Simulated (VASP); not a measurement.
# BN (F-43m) in VASP: a series of runs, part 2 of 2

VASP 6.6.1. Earlier steps stand in the parts before.

## 3. Vibrations by perturbation theory, PBE

This run uses another cell than the first one, of 5.95 Å³/atom.

The input, INCAR:

```
SYSTEM = BN
PREC     = Accurate       ! precision mode
ENCUT    = 600            ! plane-wave cutoff, eV
EDIFF    = 1E-8           ! SCF threshold, eV
ISMEAR   = 0              ! smearing method
SIGMA    = 0.01           ! smearing width, eV
LREAL    = .FALSE.        ! projectors in reciprocal space
LASPH    = .TRUE.         ! aspherical terms in the spheres
NELM     = 120            ! most SCF steps
ALGO     = Normal         ! electronic algorithm
ISIF     = 2              ! what is computed and relaxed
LWAVE    = .FALSE.        ! write WAVECAR
LCHARG   = .FALSE.        ! write CHGCAR
GGA      = PE             ! functional
NBANDS   = 11             ! bands
IBRION   = 8              ! ionic algorithm
NSW      = 1              ! ionic steps
LEPSILON = .TRUE.         ! dielectric tensor by DFPT
GGA_COMPAT= .FALSE.
```

The input, KPOINTS:

```
Automatic mesh
0
G
  12 12 12
  0 0 0
```

The input, POSCAR:

```
BN
1.0
    0.0000000000      1.8123266323      1.8123266323
    1.8123266323      0.0000000000      1.8123266323
    1.8123266323      1.8123266323      0.0000000000
B N
1 1
Direct
    0.0000000000      0.0000000000      0.0000000000
    0.2500000000      0.2500000000      0.2500000000
```

Potentials or basis: VASP PAW PBE potentials, release 64 (B, N).

Started as:

```
$ cat potpaw_PBE.64/B/POTCAR potpaw_PBE.64/N/POTCAR > POTCAR
$ mpirun -np 1 vasp_std > vasp.out
```

OUTCAR:

```text
SYSTEM = BN
   PREC = Accurate
   ENCUT = 600
   EDIFF = 1E-8
   ISMEAR = 0
   LREAL = .FALSE.
   LASPH = .TRUE.
   NELM = 120
   ISIF = 2
   GGA = PE
   IBRION = 8
   NSW = 1
   LEPSILON = .TRUE.

 ion  position               nearest neighbor table
   1  0.000  0.000  0.000-   2 1.57   2 1.57   2 1.57   2 1.57
   2  0.250  0.250  0.250-   1 1.57   1 1.57   1 1.57   1 1.57

  LATTYP: Found a face centered cubic cell.
 ALAT       =     3.6246532646

  Lattice vectors:

 A1 = (   0.0000000000,   1.8123266323,   1.8123266323)
 A2 = (   1.8123266323,   0.0000000000,   1.8123266323)
 A3 = (   1.8123266323,   1.8123266323,   0.0000000000)

Analysis of symmetry for initial positions (statically):
[... 638 lines left out ...]
  z     0.00000     0.00000    -0.00000    -1.43325     0.00000     0.00000

 SECOND DERIVATIVES (NOT SYMMETRIZED)
 ------------------------------------
               1X          1Y          1Z          2X          2Y          2Z
  1X   -23.783136    0.000000    0.000000   23.783136    0.000000    0.000000
  1Y     0.000000  -23.783136    0.000000    0.000000   23.783136    0.000000
  1Z     0.000000    0.000000  -23.783136    0.000000    0.000000   23.783136
  2X    23.785393    0.000000    0.000000  -23.785393    0.000000    0.000000
  2Y     0.000000   23.785393    0.000000    0.000000  -23.785393    0.000000
  2Z     0.000000    0.000000   23.785393    0.000000    0.000000  -23.785393

 Eigenvectors and eigenvalues of the dynamical matrix
 ----------------------------------------------------

   1 f  =   30.868298 THz   193.951238 2PiTHz 1029.655597 cm-1   127.660966 meV
             X         Y         Z           dx          dy          dz
      0.000000  0.000000  0.000000     0.000000    0.751172    0.000000
      0.906163  0.906163  0.906163     0.000000   -0.660106    0.000000
[... 21 lines left out ...]
   6 f/i=    0.000726 THz     0.004565 2PiTHz    0.024233 cm-1     0.003004 meV
             X         Y         Z           dx          dy          dz
      0.000000  0.000000  0.000000     0.000000    0.000000   -0.660106
      0.906163  0.906163  0.906163     0.000000    0.000000   -0.751172

--------------------------------------------------------------------------------------------------------

 MACROSCOPIC STATIC DIELECTRIC TENSOR IONIC CONTRIBUTION
 ------------------------------------------------------
           2.333743     0.000000     0.000000
           0.000000     2.333743     0.000000
           0.000000     0.000000     2.333743
 ------------------------------------------------------

 ELASTIC MODULI CONTR FROM IONIC RELAXATION (kBar)
 Direction    XX          YY          ZZ          XY          YZ          ZX
 --------------------------------------------------------------------------------
 XX          -0.0000      0.0000      0.0000      0.0000     -0.0000      0.0000
 YY           0.0000     -0.0000     -0.0000      0.0000      0.0000     -0.0000
 ZZ           0.0000     -0.0000     -0.0000     -0.0000      0.0000      0.0000
 XY           0.0000      0.0000     -0.0000    -10.2230     -0.0000     -0.0000
 YZ          -0.0000      0.0000      0.0000     -0.0000    -10.2230     -0.0000
 ZX           0.0000     -0.0000      0.0000     -0.0000     -0.0000    -10.2230
 --------------------------------------------------------------------------------

 PIEZOELECTRIC TENSOR IONIC CONTR  for field in x, y, z        (C/m^2)
          XX          YY          ZZ          XY          YZ          ZX
  --------------------------------------------------------------------------------
  x     0.00000    -0.00000    -0.00000     0.00000     0.14534     0.00000
  y    -0.00000     0.00000    -0.00000     0.00000     0.00000     0.14534
  z    -0.00000    -0.00000     0.00000     0.14534     0.00000     0.00000
```

OSZICAR:

```text
N       E                     dE             d eps       ncg     rms          rms(c)
DAV:   1     0.135462178739E+02    0.13546E+02   -0.54100E+03  1648   0.811E+02
DAV:   2    -0.177802637030E+02   -0.31326E+02   -0.30178E+02  1914   0.186E+02
[... 131 lines left out ...]
RMM:   5    -0.230459735090E+00   -0.74572E-04   -0.64065E-06 10385   0.261E-02    0.133E-03
RMM:   6    -0.230468753178E+00   -0.90181E-05    0.87318E-07 10179   0.138E-03    0.587E-04
RMM:   7    -0.230464157478E+00    0.45957E-05    0.41750E-07 10543   0.718E-04    0.555E-05
RMM:   8    -0.230464265068E+00   -0.10759E-06    0.33422E-09 10645   0.488E-05    0.288E-05
RMM:   9    -0.230464150814E+00    0.11425E-06   -0.10293E-08 10677   0.433E-05    0.330E-06
RMM:  10    -0.230464175316E+00   -0.24501E-07   -0.15859E-09  9842   0.351E-06    0.824E-07
RMM:  11    -0.230464174577E+00    0.73879E-09   -0.13095E-09  9119   0.229E-06    0.956E-08
 Linear response finished
```

stdout:

```text
POSCAR found type information on POSCAR B N
 POSCAR found :  2 types and       2 ions
 scaLAPACK will be used
 LDA part: xc-table for (Slater+PW92), standard interpolation
 POSCAR, INCAR and KPOINTS ok, starting setup
 FFT: planning ... GRIDC
 FFT: planning ... GRID_SOFT
 FFT: planning ... GRID
 WAVECAR not read
 entering main loop
[... 23 lines left out ...]
  Direction:   3
 dielectric tensor                  component  3 :     0.399     0.664     4.614
 Linear response DOF=           2
 Linear response progress:
 first order change of Fermi-energy  -0.15614E+01
 force on displaced ion       1 direction 1 : -23.783   0.000   0.000
 Born effective charge ion    1 direction 1 :   1.912   0.000   0.000
 Linear response progress:
 first order change of Fermi-energy   0.15616E+01
 force on displaced ion       2 direction 1 : -23.785   0.000   0.000
 Born effective charge ion    2 direction 1 :  -1.911   0.000   0.000
 Born effective charges drift removed
 Linear response finished
```

It took 2.9 min on 1 thread of Intel Xeon 8481C, shared host; peak memory 0.22 GiB.

Results:

```
Electronic dielectric tensor (diagonal)                 : 4.61
Born charges (mean of the diagonal)                     : B +1.91; N -1.91 e
Highest phonon frequency at Γ, LO-TO splitting left out : 1030 cm⁻¹
```

Phonon frequencies in cm⁻¹ (negative: imaginary):
```tsv
q point	frequencies
(0.000, 0.000, 0.000)	0 0 0 1030 1030 1030
```

Electronic dielectric tensor:
```
4.61 0.00 0.00
0.00 4.61 0.00
0.00 0.00 4.61
```

Born effective charge tensors (e):
atom 1, B
```
1.91 0.00 0.00
0.00 1.91 0.00
0.00 0.00 1.91
```
atom 2, N
```
-1.91  0.00  0.00
 0.00 -1.91  0.00
 0.00  0.00 -1.91
```

## 4. Single point, PBE

This run uses another cell than the first one, of 5.95 Å³/atom.

POSCAR is that of step 3.

The input, INCAR.step1:

```
SYSTEM = BN
ALGO     = Normal         ! electronic algorithm
EDIFF    = 1E-6           ! SCF threshold, eV
ENCUT    = 520            ! plane-wave cutoff, eV
GGA      = PE             ! functional
GGA_COMPAT= .FALSE.      
ISIF     = 2              ! what is computed and relaxed
ISMEAR   = 0              ! smearing method
LASPH    = .TRUE.         ! aspherical terms in the spheres
LCHARG   = .TRUE.         ! write CHGCAR
LORBIT   = 11             ! projections on sites
LREAL    = .FALSE.        ! projectors in reciprocal space
LWAVE    = .FALSE.        ! write WAVECAR
NBANDS   = 11             ! bands
NEDOS    = 2001           ! points of the DOS
NELM     = 120            ! most SCF steps
PREC     = Accurate       ! precision mode
SIGMA    = 0.02           ! smearing width, eV
```

The input, KPOINTS.step1:

```
k-points
0
G
  12 12 12
  0 0 0
```

The input, INCAR.step2:

```
SYSTEM = BN
ALGO     = Normal         ! electronic algorithm
EDIFF    = 1E-6           ! SCF threshold, eV
ENCUT    = 520            ! plane-wave cutoff, eV
GGA      = PE             ! functional
GGA_COMPAT= .FALSE.      
ICHARG   = 11             ! starting density
ISIF     = 2              ! what is computed and relaxed
ISMEAR   = -5             ! smearing method
LASPH    = .TRUE.         ! aspherical terms in the spheres
LCHARG   = .FALSE.        ! write CHGCAR
LORBIT   = 11             ! projections on sites
LREAL    = .FALSE.        ! projectors in reciprocal space
LWAVE    = .FALSE.        ! write WAVECAR
NBANDS   = 11             ! bands
NEDOS    = 1001           ! points of the DOS
NELM     = 120            ! most SCF steps
PREC     = Accurate       ! precision mode
SIGMA    = 0.02           ! smearing width, eV
```

The input, KPOINTS.step2:

```
k-points
0
G
  18 18 18
  0 0 0
```

Started as:

```
$ cat potpaw_PBE.64/B/POTCAR potpaw_PBE.64/N/POTCAR > POTCAR
$ cp INCAR.step1 INCAR
$ cp KPOINTS.step1 KPOINTS
$ mpirun -np 1 vasp_std > vasp.out
$ cp INCAR.step2 INCAR
$ cp KPOINTS.step2 KPOINTS
$ mpirun -np 1 vasp_std > vasp.out
```

Run time: 11 s. Hardware: 1 thread of Intel Xeon 8481C, shared host; peak memory 0.13 GiB.

It converged, with:

| Quantity | Value |
| --- | --- |
| Valence electrons inside the program's atomic spheres | B 2.02; N 3.97 |

Levels at points of the mesh, in eV from the valence-band top:
```csv
k point,band 1,band 2,band 3,band 4,band 5,band 6,band 7,band 8,band 9
"(0.00, 0.00, 0.00)",-20.14,0.00,0.00,0.00,8.78,8.78,8.78,10.22,24.60
"(0.50, 0.00, 0.00)",-15.96,-10.62,-1.93,-1.93,10.04,10.66,10.66,15.17,23.34
"(0.50, 0.50, 0.00)",-14.61,-8.86,-4.86,-4.86,4.45,9.19,17.80,17.80,20.65
```

## 5. Vibrations by perturbation theory, PBE

This run uses another cell than the first one, of 5.95 Å³/atom.

The input, INCAR:

```
PREC = Accurate
ENCUT = 600
EDIFF = 1E-8
ISMEAR = 0
SIGMA = 0.01
LREAL = False
LASPH = True
NELM = 120
ALGO = Normal
ISIF = 2
LWAVE = False
LCHARG = True
GGA = PE
NBANDS = 11
IBRION = 8
NSW = 1
GGA_COMPAT = False
```

The input, KPOINTS:

```
regular mesh
0
Gamma
  12 12 12
```

POSCAR is that of step 4.

Potentials or basis: VASP PAW PBE potentials, release 64 (B, N).

Started as:

```
$ cat potpaw_PBE.64/B/POTCAR potpaw_PBE.64/N/POTCAR > POTCAR
$ mpirun -np 1 vasp_std > vasp.out
```

OUTCAR:

```text
PREC = Accurate
   ENCUT = 600
   EDIFF = 1E-8
   ISMEAR = 0
   LREAL = False
   LASPH = True
   NELM = 120
   ISIF = 2
   GGA = PE
   IBRION = 8
   NSW = 1

 ion  position               nearest neighbor table
   1  0.000  0.000  0.000-   2 1.57   2 1.57   2 1.57   2 1.57
   2  0.250  0.250  0.250-   1 1.57   1 1.57   1 1.57   1 1.57

  LATTYP: Found a face centered cubic cell.
 ALAT       =     3.6246532646

  Lattice vectors:

 A1 = (   0.0000000000,   1.8123266323,   1.8123266323)
 A2 = (   1.8123266323,   0.0000000000,   1.8123266323)
 A3 = (   1.8123266323,   1.8123266323,   0.0000000000)

Analysis of symmetry for initial positions (statically):
=====================================================================
 Subroutine PRICEL returns:
 Original cell was already a primitive cell.

 Routine SETGRP: Setting up the symmetry group for a
 face centered cubic supercell.
[... 564 lines left out ...]

 INTERNAL STRAIN TENSOR  FOR ION    2  DIRECTION 1   (eV/Angst):
 -----------------------------------------------------------------------------
    -0.01455  0.00000  0.00000
     0.00000  0.00834 -1.43325
     0.00000 -1.43325  0.00834

 INTERNAL STRAIN TENSOR FOR ION    2 for displacements in x,y,z  (eV/Angst):
          X           Y           Z          XY          YZ          ZX
  --------------------------------------------------------------------------------
  x     0.00000     0.00000     0.00000     0.00000    -1.43325     0.00000
  y     0.00000     0.00000     0.00000     0.00000     0.00000    -1.43325
  z     0.00000     0.00000     0.00000    -1.43325     0.00000     0.00000

 SECOND DERIVATIVES (NOT SYMMETRIZED)
 ------------------------------------
               1X          1Y          1Z          2X          2Y          2Z
  1X   -23.783136    0.000000    0.000000   23.783136    0.000000    0.000000
  1Y     0.000000  -23.783136    0.000000    0.000000   23.783136    0.000000
  1Z     0.000000    0.000000  -23.783136    0.000000    0.000000   23.783136
  2X    23.785393    0.000000    0.000000  -23.785393    0.000000    0.000000
  2Y     0.000000   23.785393    0.000000    0.000000  -23.785393    0.000000
  2Z     0.000000    0.000000   23.785393    0.000000    0.000000  -23.785393

 Eigenvectors and eigenvalues of the dynamical matrix
 ----------------------------------------------------

   1 f  =   30.868298 THz   193.951238 2PiTHz 1029.655600 cm-1   127.660967 meV
             X         Y         Z           dx          dy          dz
      0.000000  0.000000  0.000000     0.000000    0.751172    0.000000
      0.906163  0.906163  0.906163     0.000000   -0.660106    0.000000
[... 21 lines left out ...]
   6 f/i=    0.000726 THz     0.004564 2PiTHz    0.024231 cm-1     0.003004 meV
             X         Y         Z           dx          dy          dz
      0.000000  0.000000  0.000000     0.000000    0.000000   -0.660106
      0.906163  0.906163  0.906163     0.000000    0.000000   -0.751172

--------------------------------------------------------------------------------------------------------

 ELASTIC MODULI CONTR FROM IONIC RELAXATION (kBar)
 Direction    XX          YY          ZZ          XY          YZ          ZX
 --------------------------------------------------------------------------------
 XX          -0.0000      0.0000      0.0000      0.0000     -0.0000      0.0000
 YY           0.0000     -0.0000     -0.0000      0.0000      0.0000      0.0000
 ZZ           0.0000     -0.0000     -0.0000     -0.0000      0.0000      0.0000
 XY           0.0000      0.0000     -0.0000    -10.2230      0.0000      0.0000
 YZ          -0.0000      0.0000      0.0000      0.0000    -10.2230     -0.0000
 ZX           0.0000      0.0000      0.0000      0.0000     -0.0000    -10.2230
 --------------------------------------------------------------------------------
```

Run time: 1.8 min. Hardware: 1 thread of Intel Xeon (Emerald Rapids), shared host; peak memory 0.2 GiB.

Results:

```
Highest phonon frequency at Γ, LO-TO splitting left out : 1030 cm⁻¹
```

Phonon frequencies in cm⁻¹ (negative: imaginary):
| q point | frequencies |
| --- | --- |
| (0.000, 0.000, 0.000) | 0 0 0 1030 1030 1030 |
